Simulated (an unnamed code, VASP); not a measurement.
Two plane-wave programs on NbPO4

```
Nb P O
1.0
     0.00000    3.21972    3.21972
     3.21972    0.00000    3.21972
     3.21972    3.21972    0.00000
Nb P O
1 1 4
Cartesian
  0.0000 0.0000 0.0000
  4.8296 4.8296 4.8296
  2.4169 4.0225 4.0225
  2.4169 2.4169 2.4169
  4.0225 2.4169 4.0225
  4.0225 4.0225 2.4169
```

Change from the starting cell: species swapped into the YInCu4 type (F-43m, No. 216).

Alike in both runs: task relaxation of cell and atoms; functional PBE; k mesh 6 × 6 × 6; occupations gaussian, width 0.1 eV; collinear spin.

|  | VASP | unnamed code |
| --- | --- | --- |
| version | VASP 6.6.1 | unnamed code |
| potentials or method | VASP PAW PBE potentials, release 64 (Nb_sv, P, O) | scalar-relativistic, plane waves, PAW |
| plane-wave cutoff (eV) | 600 | 420 |
| valence electrons in the cell | 42 | 42 |

VASP gave:

| Quantity | Value |
| --- | --- |
| gap on the k mesh at the Fermi level, each at its own relaxed structure (eV) | none |
| net moment per atom (μB) | 0.32 |
| size of the moment on the site where the two differ most (μB) | 0.39 |
| relaxed volume (Å³/atom) | 9.86 |
| relaxed length of the cell vector where the two differ most in proportion (Å) | 4.374 |

Estimate the unnamed code's values.

gap on the k mesh at the Fermi level, each at its own relaxed structure (eV): none; net moment per atom (μB): 0.32; size of the moment on the site where the two differ most (μB): 0.42; relaxed volume (Å³/atom): 9.90; relaxed length of the cell vector where the two differ most in proportion (Å): 4.380.

Site moments also hang on the region over which each program counts them. A gap of «none» marks a metal or a gap that the smearing closes. The unnamed code's warnings: no starting moments.

Run times:

|  | VASP | unnamed code |
| --- | --- | --- |
| wall time | not given | 53 s |
| run on | 1 core | 1 thread |
| processor | AMD EPYC 9R45 (Zen 5) | Arm Neoverse V1 |
| launch command | `mpirun -np 1 vasp_std > vasp.out` | `dft run input.yaml --threads 1 --pin off --max-ram 2048MiB --backend cpu --events-out ev --progress --plain --runs-dir out` |

Each run was timed once on a shared host, so it is rough. The unnamed code's time covers its whole relaxation, of 7 steps. The unnamed code was a development build. These times show the scale of the cost.
